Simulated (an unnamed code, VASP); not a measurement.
# C in VASP and in the unnamed code

```xyz
1
Lattice="-1.4423 1.4423 1.4423 1.4423 -1.4423 1.4423 1.4423 1.4423 -1.4423" Properties=species:S:1:pos:R:3 pbc="T T T"
C     0.0000    0.0000    0.0000
```

Alike in both runs: task relaxation of cell and atoms; functional r2SCAN; k mesh 8 × 8 × 8; occupations gaussian, width 0.1 eV; no spin polarisation.

|  | VASP | unnamed code |
| --- | --- | --- |
| version | VASP 6.6.1 | unnamed code |
| potentials or method | VASP PAW PBE potentials, release 64 (C), cutoff 600 eV | scalar-relativistic, plane waves, PAW |
| valence electrons in the cell | 4 | 4 |

|  | VASP | unnamed code | unnamed code less VASP |
| --- | --- | --- | --- |
| gap on the k mesh at the Fermi level, each at its own relaxed structure (eV) | none | none | - |
| relaxed volume (Å³/atom) | 6.65 | 6.61 | -0.040 |
| relaxed cell length with the largest relative difference (Å) | 2.052 | 2.048 | -0.0041 |

VASP's potentials were made for PBE, not for r2SCAN. A gap of «none» marks a metal or a gap that the smearing closes.

The k mesh is coarse, so the values compare programs but aren't converged. Noted on VASP's run: the volume moved by over 15 %.
